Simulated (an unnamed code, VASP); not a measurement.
## Zr: VASP beside the unnamed code

Contents of INCAR:

```
SYSTEM = Zr
PREC = Accurate
ENCUT = 600
EDIFF = 1E-7
ISMEAR = 0
SIGMA = 0.1
LREAL = .FALSE.
LASPH = .TRUE.
NELM = 60
ALGO = Normal
ISIF = 3
LWAVE = .FALSE.
LCHARG = .FALSE.
GGA = PE
IBRION = 2
NSW = 90
EDIFFG = -0.04
```

Contents of KPOINTS:

```
Automatic mesh
0
G
  6 6 4
  0 0 0
```

POSCAR

```
Zr
1.0
    4.0599780736      0.0000000000      0.0000000000
   -2.0299890368      3.5160441505      0.0000000000
    0.0000000000      0.0000000000      6.6989638214
Zr
4
Direct
    0.3333333333      0.6666666667      0.4375000000
    0.6666666667      0.3333333333      0.9375000000
    0.6666666667      0.3333333333      0.5625000000
    0.3333333333      0.6666666667      0.0625000000
```

Input for the unnamed code:

```yaml
crystal:
  lattice:
    - [4.0599780736, 0.0, 0.0]
    - [-2.0299890368, 3.5160441505, 0.0]
    - [0.0, 0.0, 6.6989638214]
  atoms:
    - { symbol: Zr, position: [0.3333333333, 0.6666666667, 0.4375] }
    - { symbol: Zr, position: [0.6666666667, 0.3333333333, 0.9375] }
    - { symbol: Zr, position: [0.6666666667, 0.3333333333, 0.5625] }
    - { symbol: Zr, position: [0.3333333333, 0.6666666667, 0.0625] }
basis:
  ecutwfc: 420
kpoints:
  mp_grid: { grid: [6, 6, 4] }
hamiltonian:
  xc: pbe
scf:
  occupations: { method: gaussian, width: 0.1 }
  lower_state_search: "off"
output:
  forces: true
  stress: true
  eigenvalues: true
relax:
  adjacent_minimum: "off"
  f_tol: 0.04
  max_steps: 70
  cell: { stress_tol: 0.4 }
```

Alike in both runs: task relaxation of cell and atoms; functional PBE; k mesh 6 × 6 × 4; occupations gaussian, width 0.1 eV; no spin polarisation.

|  | VASP | unnamed code |
| --- | --- | --- |
| version | VASP 6.6.1 | unnamed code |
| potentials or method | VASP PAW PBE potentials, release 64 (Zr_sv) | scalar-relativistic, plane waves, PAW |
| plane-wave cutoff (eV) | 600 | 420 |
| valence electrons in the cell | 48 | 48 |

|  | VASP | unnamed code | unnamed code less VASP |
| --- | --- | --- | --- |
| gap on the k mesh at the Fermi level, each at its own relaxed structure (eV) | none | none | - |
| relaxed volume (Å³/atom) | 31.60 | 31.70 | +0.094 |
| relaxed length of the cell vector where the two differ most in proportion (Å) | 5.153 | 5.165 | +0.0119 |

A gap of «none» marks a metal or a gap that the smearing closes.

Noted on VASP's run: the volume moved by over 15 %.
